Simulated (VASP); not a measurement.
Here is a VASP 6.6.1 calculation.

INCAR

```
ALGO = Normal ; DIPOL = 0.5 0.5 0.498
EDIFF = 1E-6 ; ENCUT = 400
GGA = RE ; GGA_COMPAT = False
IDIPOL = 3 ; ISIF = 2
ISMEAR = 1 ; IVDW = 12
LASPH = True ; LCHARG = True
LDIPOL = True ; LELF = True
LREAL = False ; LVACPOTAV = True
LVHAR = True ; LWAVE = False
NBANDS = 26 ; NELM = 120
NELMDL = -8 ; PREC = Accurate
SIGMA = 0.01
```

File KPOINTS:

```
k-points
0
Gamma
  4 4 1
```

POSCAR

```
Ga2P2H
1.0
    3.8540855109      0.0000000000      0.0000000000
    0.0000000000      3.8540855109      0.0000000000
    0.0000000000      0.0000000000     19.0878750000
Ga P H
2 2 1
Direct
    0.0000000000      0.0000000000      0.3536276301
    0.5000000000      0.5000000000      0.4964015114
    0.0000000000      0.5000000000      0.4250145708
    0.5000000000      0.0000000000      0.5677884521
    0.5000000000      0.0000000000      0.6463723699
```

Potentials or basis: VASP PAW PBE potentials, release 64 (Ga_d, P, H).

Command:

```sh
$ cat potpaw_PBE.64/Ga_d/POTCAR potpaw_PBE.64/P/POTCAR potpaw_PBE.64/H/POTCAR > POTCAR
$ mpirun -np 1 vasp_std > vasp.out
```

Q: What does it give for the dispersion energy per atom?

A: -0.338 eV.

Q: What does it give for the largest force?

A: 1.324 eV/Å.

Q: What does it give for the band gap on the k mesh?

A: Zero (an odd number of electrons rules out a gap without spin polarisation).

Forces on the atoms (eV/Å):
```
Ga   0.000  0.000 -0.657
Ga   0.000  0.000  0.980
P    0.000  0.000  0.401
P    0.000  0.000  0.599
H    0.000  0.000 -1.324
```

Caveat: the k points lie up to 0.41 Å⁻¹ apart, too coarse for converged energies and pressures of a metal; three body term missing; the PAW data sets were made with another functional, which shifts forces and pressure a little; an odd number of electrons without spin polarisation forces a metal; a magnetic or distorted state may lie lower.

Run time: the revPBE+D3(BJ) single point behind this (5 atoms in its input) needed 2.6 min on one MPI rank of Intel Xeon (Emerald Rapids). The host was shared with other jobs.
